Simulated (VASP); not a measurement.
# Ni (Pm-3m) in VASP: notebook

The runs below take Ni through relaxation of cell and atoms, single point, with revPBE.

Program: VASP 6.6.1. These are calculated values, not measurements. Logs are shortened: lines on timing, memory, paths and dates and some standing lists are left out, and cuts for length are marked.

## (1) The cell of the first run

Symmetry: Pm-3m, No. 221, cubic system. Conventional cell: a = 2.278 Å, b = 2.278 Å, c = 2.278 Å, α = 90.00°, β = 90.00°, γ = 90.00°. Within 3.0 Å of Ni (site symmetry m-3m) lie 6 Ni at 2.28 Å.

This isn't the form of Ni at room conditions, which is fcc.

## (2) Relaxation of cell and atoms, revPBE

File INCAR:

```
PREC     = Accurate       # precision mode
ENCUT    = 600            # plane-wave cutoff, eV
EDIFF    = 1E-7           # SCF threshold, eV
ISMEAR   = -1             # smearing method
SIGMA    = 0.1            # smearing width, eV
LREAL    = F              # projectors in reciprocal space
LASPH    = T              # aspherical terms in the spheres
NELM     = 120            # most SCF steps
ALGO     = Normal         # electronic algorithm
ISIF     = 3              # what is computed and relaxed
LWAVE    = F              # write WAVECAR
LCHARG   = F              # write CHGCAR
GGA      = RE             # functional
IBRION   = 2              # ionic algorithm
NSW      = 80             # ionic steps
EDIFFG   = -0.01          # ionic threshold
GGA_COMPAT= F            
NELMIN   = 4
```

File KPOINTS:

```
Automatic mesh
0
Gamma
  14 14 14
```

File POSCAR:

```
Ni
1.0
    2.2775907947      0.0000000000      0.0000000000
    0.0000000000      2.2775907947      0.0000000000
    0.0000000000      0.0000000000      2.2775907947
Ni
1
Direct
    0.0000000000      0.0000000000      0.0000000000
```

Potentials or basis: VASP PAW PBE potentials, release 64 (Ni).

Launch:

```console
$ cat potpaw_PBE.64/Ni/POTCAR > POTCAR
$ mpirun -np 1 vasp_std > vasp.out
```

OUTCAR:

```text
PREC = Accurate
   ENCUT = 600
   EDIFF = 1E-7
   ISMEAR = -1
   LREAL = F
   LASPH = T
   NELM = 120
   ISIF = 3
   GGA = RE
   IBRION = 2
   NSW = 80
   EDIFFG = -0.01
   NELMIN = 4

 ion  position               nearest neighbor table
   1  0.000  0.000  0.000-

  LATTYP: Found a simple cubic cell.
 ALAT       =     2.2775907947

  Lattice vectors:

 A1 = (   2.2775907947,   0.0000000000,   0.0000000000)
 A2 = (   0.0000000000,   2.2775907947,   0.0000000000)
 A3 = (   0.0000000000,   0.0000000000,   2.2775907947)

Analysis of symmetry for initial positions (statically):
=====================================================================
 Subroutine PRICEL returns:
 Original cell was already a primitive cell.

 Routine SETGRP: Setting up the symmetry group for a
 simple cubic supercell.

 Subroutine GETGRP returns: Found 48 space group operations
 (whereof 48 operations were pure point group operations)
 out of a pool of 48 trial point group operations.

The static configuration has the point symmetry O_h .

Analysis of symmetry for dynamics (positions and initial velocities):
=====================================================================
 Subroutine PRICEL returns:
 Original cell was already a primitive cell.

 Routine SETGRP: Setting up the symmetry group for a
 simple cubic supercell.

 Subroutine GETGRP returns: Found 48 space group operations
 (whereof 48 operations were pure point group operations)
 out of a pool of 48 trial point group operations.

The dynamic configuration has the point symmetry O_h .

 Subroutine INISYM returns: Found 48 space group operations
 (whereof 48 operations are pure point group operations),
 and found     1 'primitive' translations

----------------------------------------------------------------------------------------

                                     Primitive cell

  volume of cell :      11.8148

  direct lattice vectors                    reciprocal lattice vectors
     2.277590795  0.000000000  0.000000000     0.439060433  0.000000000  0.000000000
     0.000000000  2.277590795  0.000000000     0.000000000  0.439060433  0.000000000
     0.000000000  0.000000000  2.277590795     0.000000000  0.000000000  0.439060433

  length of vectors
     2.277590795  2.277590795  2.277590795     0.439060433  0.439060433  0.439060433

  position of ions in fractional coordinates (direct lattice)
     0.000000000  0.000000000  0.000000000

  ion indices of the primitive-cell ions
   primitive index   ion index
                 1           1

----------------------------------------------------------------------------------------

 KPOINTS: Automatic mesh

Automatic generation of k-mesh.
 Grid dimensions read from file:
 generate k-points for:   14   14   14

 Generating k-lattice:

  Cartesian coordinates                     Fractional coordinates (reciprocal lattice)
     0.031361459  0.000000000  0.000000000     0.071428571  0.000000000  0.000000000
     0.000000000  0.031361459  0.000000000     0.000000000  0.071428571  0.000000000
     0.000000000  0.000000000  0.031361459     0.000000000  0.000000000  0.071428571

  Length of vectors
     0.031361459  0.031361459  0.031361459

  Shift w.r.t. Gamma in fractional coordinates (k-lattice)
     0.000000000  0.000000000  0.000000000

 Subroutine IBZKPT returns following result:
 ===========================================

 Found    120 irreducible k-points:

 Following reciprocal coordinates:
            Coordinates               Weight
  0.000000  0.000000  0.000000      1.000000
  0.071429  0.000000  0.000000      6.000000
  0.142857  0.000000  0.000000      6.000000
  0.214286  0.000000  0.000000      6.000000
  0.285714  0.000000  0.000000      6.000000
  0.357143  0.000000  0.000000      6.000000
[... 16 lines left out ...]
  0.285714  0.214286  0.000000     24.000000
  0.357143  0.214286  0.000000     24.000000
 [... further k-points ...]
   k-points           NKPTS =    120   k-points in BZ     NKDIM =    120   number of bands    NBANDS=      9
   number of dos      NEDOS =    301   number of ions     NIONS =      1
   total plane-waves  NPLWV =   5832
   dimension x,y,z NGX =    18 NGY =   18 NGZ =   18
   dimension x,y,z NGXF=    36 NGYF=   36 NGZF=   36
   ions per type =               1
   NGX,Y,Z   is equivalent  to a cutoff of  13.14, 13.14, 13.14 a.u.
   NGXF,Y,Z  is equivalent  to a cutoff of  26.28, 26.28, 26.28 a.u.
 SYSTEM =  unknown system
   PREC   = accura    normal or accurate (medium, high low for compatibility)
   ISTART =      0    job   : 0-new  1-cont  2-samecut
   ICHARG =      2    charge: 1-file 2-atom 10-const
   ISPIN  =      1    spin polarized calculation?
   LNONCOLLINEAR =      F non collinear calculations
   LSORBIT =      F    spin-orbit coupling
   LASPH  =      T    aspherical Exc in radial PAW
   ENCUT  =  600.0 eV  44.10 Ry    6.64 a.u.   4.55  4.55  4.55*2*pi/ulx,y,z
   NELM   =    120;   NELMIN=  4; NELMDL= -5     # of ELM steps
   EDIFF  = 0.1E-06   stopping-criterion for ELM
   LREAL  =      F    real-space projection
   EDIFFG = -.1E-01   stopping-criterion for IOM
   NSW    =     80    number of steps for IOM
   IBRION =      2    ionic relax: 0-MD 1-quasi-New 2-CG
   NFREE  =      1    steps in history (QN), initial steepest desc. (CG)
   ISIF   =      3    stress and relaxation
   ISYM   =      2    0-nonsym 1-usesym 2-fastsym
   POTIM  = 0.5000    time-step for ionic-motion
   TEBEG  =    0.0;   TEEND  =   0.0 temperature during run
   PSTRESS=    0.0 pullay stress
   NELECT =      10.0000    total number of electrons
   NUPDOWN=      -1.0000    fix difference up-down
   EMIN   =  10.00;   EMAX   =-10.00  energy-range for DOS
   EFERMI =   0.00;   METHOD = LEGACY
   ISMEAR =    -1;   SIGMA  =   0.10  broadening in eV -4-tet -1-fermi 0-gaus
   EFERMI_NEDOS =   21; number of points for ismear=-14 and -15
   IALGO  =     38    algorithm
   IMIX   =      4    mixing-type and parameters
     AMIX     =   0.40;   BMIX     =  1.00
     AMIX_MAG =   1.60;   BMIX_MAG =  1.00
  volume/ion in A,a.u.               =      11.81        79.73
  Fermi-wavevector in a.u.,A,eV,Ry     =   1.548576  2.926384 32.627954  2.398087
  Thomas-Fermi vector in A             =   2.653506
   LORBIT       =      0    0 simple, 1 ext, 2 COOP (PROOUT), +10 PAW based schemes
   GGA     = RE    functional components
   LHFCALC =     F    Hartree Fock is set to
   AEXX    =    0.0000 exact exchange contribution
   IVDW    =     0    specifies the selected vdW correction
   LEPSILON=     F    determine dielectric tensor
   LRPA    =     F    only Hartree local field effects (RPA)
 conjugate gradient relaxation of ions
 non-spin polarized calculation
  energy-cutoff  :      600.00
  volume of cell :       11.81
 maximum number of plane-waves:       407
   NGX =  9   NGY =  9   NGZ =  9

--------------------------------------- Ionic step        1  -------------------------------------------

 number of electron      10.0000000 magnetization

 number of electron       9.9999996 magnetization

 Free energy of the ion-electron system (eV)
  ---------------------------------------------------
  ext. energy  EPLUGINS =         0.00000000
  ---------------------------------------------------
  free energy    TOTEN  =        -4.35847434 eV

  energy without entropy =       -4.28454972  energy(sigma->0) =       -4.32151203

------------------------ aborting loop because EDIFF is reached ----------------------------------------

  FORCE on cell =-STRESS in cart. coord.  units (eV):
  Direction    XX          YY          ZZ          XY          YZ          ZX
  --------------------------------------------------------------------------------------
  -------------------------------------------------------------------------------------
  Total        1.0451300      1.0451300      1.0451300     -0.0000000     -0.0000000     -0.0000000
  in kB      141.7273987    141.7273987    141.7273987     -0.0000000     -0.0000000     -0.0000000
  external PRESSURE =     141.7273987 kB  Pullay stress =       0.0000000 kB
[... 55 lines left out ...]
  energy  without entropy=       -4.2973145553  energy(sigma->0) =       -4.34036593

--------------------------------------- Ionic step        3  -------------------------------------------

 number of electron      10.0000010 magnetization

 Free energy of the ion-electron system (eV)
  ---------------------------------------------------
  ext. energy  EPLUGINS =         0.00000000
  ---------------------------------------------------
  free energy    TOTEN  =        -4.40192445 eV

  energy without entropy =       -4.32096625  energy(sigma->0) =       -4.36144535

 E-fermi :   7.2232     XC(G=0): -12.0939

 val. band max:        7.2218087630   @ k =   0.0714   0.0714   0.0000
 cond. band min:       7.2273928297   @ k =   0.5000   0.3571   0.1429
 fundamental gap:      0.0055840667
 Fermi energy:         7.2232236970

 k-point     1 :       0.0000    0.0000    0.0000
  band No.  band energies     occupation
      1      -0.5313      2.00000
      2       4.0567      2.00000
      3       4.0567      2.00000
      4       7.2623      0.80700
      5       7.2623      0.80700
      6       7.2623      0.80700
      7      26.4982      0.00000
      8      26.4982      0.00000
      9      26.4982      0.00000
[... 265 lines left out ...]
 k-point    24 :       0.3571    0.2143    0.0000
  band No.  band energies     occupation
      1       3.4151      2.00000
      2       4.6497      2.00000
      3       5.4290      2.00000
      4       6.4999      1.99856
      5       6.9651      1.85923
      6       7.0428      1.71737
      7      14.5006      0.00000
      8      22.4550      0.00000
      9      29.7215      0.00000

 [... further k-points ...]

------------------------ aborting loop because EDIFF is reached ----------------------------------------

  FORCE on cell =-STRESS in cart. coord.  units (eV):
  Direction    XX          YY          ZZ          XY          YZ          ZX
  --------------------------------------------------------------------------------------
  -------------------------------------------------------------------------------------
  Total       -0.0015905     -0.0015905     -0.0015905      0.0000000      0.0000000      0.0000000
  in kB       -0.1977228     -0.1977228     -0.1977228      0.0000000      0.0000000      0.0000000
  external PRESSURE =      -0.1977228 kB  Pullay stress =       0.0000000 kB
[... 16 lines left out ...]
  FREE ENERGIE OF THE ION-ELECTRON SYSTEM (eV)
  ---------------------------------------------------
  free  energy   TOTEN  =        -4.4019244526 eV

  energy  without entropy=       -4.3209662519  energy(sigma->0) =       -4.36144535

 reached required accuracy - stopping structural energy minimisation
```

Run time: 18 s. Hardware: 1 thread of Intel Xeon Platinum 8488C (Sapphire Rapids), shared host; peak memory 0.13 GiB.

Results:

```yaml
Free_energy: -4.4019 eV
Relaxed_volume: 12.89 Å³/atom
Relaxed_cell: a = 2.345 Å, b = 2.345 Å, c = 2.345 Å, α = 90.00°, β = 90.00°, γ = 90.00°
Space_group_after_relaxing_to_0.1_Å: Pm-3m (No. 221)
Energy_gained_by_relaxing: 43.5 meV/atom
Ionic_steps: 3
Pressure_after_relaxing: 0.0 GPa
Band_gap_on_the_k_mesh: zero (bands 5 and 6 overlap by 1.23 eV)
```

Step by step:
```tsv
step	energy change (eV)	largest force (eV/Å)	pressure (GPa)	volume (Å³)
1	0.0000	0.0000	14.17	11.81
2	-0.0249	0.0000	-6.88	13.69
3	-0.0435	0.0000	-0.02	12.89
```

Final structure:
```cif
data_structure
_symmetry_space_group_name_H-M 'P 1'
_symmetry_Int_Tables_number 1
_cell_length_a 2.3446
_cell_length_b 2.3446
_cell_length_c 2.3446
_cell_angle_alpha 90.000
_cell_angle_beta 90.000
_cell_angle_gamma 90.000
_cell_volume 12.89
loop_
_atom_site_label
_atom_site_type_symbol
_atom_site_fract_x
_atom_site_fract_y
_atom_site_fract_z
_atom_site_occupancy
Ni1 Ni 0.00000 0.00000 0.00000 1
```

Caveat: the PAW data sets were made with another functional, which shifts forces and pressure a little; the run has no spin polarisation.

## (3) Single point, revPBE, collinear spin, ferromagnetic start (11.31 Å³/atom)

File INCAR:

```
PREC     = Accurate       # precision mode
ENCUT    = 520            # plane-wave cutoff, eV
EDIFF    = 1E-6           # SCF threshold, eV
ISMEAR   = -1             # smearing method
SIGMA    = 0.05           # smearing width, eV
LREAL    = F              # projectors in reciprocal space
LASPH    = T              # aspherical terms in the spheres
NELM     = 150            # most SCF steps
ALGO     = Normal         # electronic algorithm
ISIF     = 2              # what is computed and relaxed
LWAVE    = F              # write WAVECAR
LCHARG   = F              # write CHGCAR
ISPIN    = 2              # spin polarisation
MAGMOM   = -0.625 -0.625  # initial moments
LORBIT   = 11             # projections on sites
LMAXMIX  = 4              # l up to which the mixer works
GGA      = RE             # functional
NBANDS   = 21             # bands
```

File KPOINTS:

```
Automatic mesh
0
Gamma
  13 13 13
```

File POSCAR:

```
Ni
1.0
    0.0000000000      2.2444340511      2.2444340511
    2.2444340511      0.0000000000      2.2444340511
    2.2444340511      2.2444340511      0.0000000000
Ni
2
Direct
    0.0000000000      0.0000000000      0.0000000000
    0.5000000000      0.5000000000      0.5000000000
```

Potentials or basis: VASP PAW PBE potentials, release 64 (Ni).

Launch:

```console
$ cat potpaw_PBE.64/Ni/POTCAR > POTCAR
$ mpirun -np 1 vasp_std > vasp.out
```

It took 50 s on 1 thread of Intel Xeon Platinum 8259CL at 2.50GHz (Skylake/Cascade Lake), shared host; peak memory 0.18 GiB.

Results (log left out):

```
Free energy                                           : -8.5684 eV
Pressure                                              : 24.1 GPa
Net moment                                            : -0.92 μB per cell
Site moments                                          : Ni -0.46 μB
Valence electrons inside the program's atomic spheres : Ni 9.42
```

Levels at points of the mesh, in eV from the Fermi level:
Spin up:
```tsv
k point	band 6	band 7	band 8	band 9	band 10	band 11	band 12	band 13
(0.00, 0.00, 0.00)	-3.28	0.29	0.29	0.29	1.13	1.13	12.94	12.94
```
Spin down:
```tsv
k point	band 6	band 7	band 8	band 9	band 10	band 11	band 12	band 13	band 14	band 15
(0.00, 0.00, 0.00)	-3.72	-0.29	-0.29	-0.29	0.67	0.67	12.86	12.86	12.86	14.10
```

Caveat: the cell stands under pressure; the PAW data sets were made with another functional, which shifts forces and pressure a little.
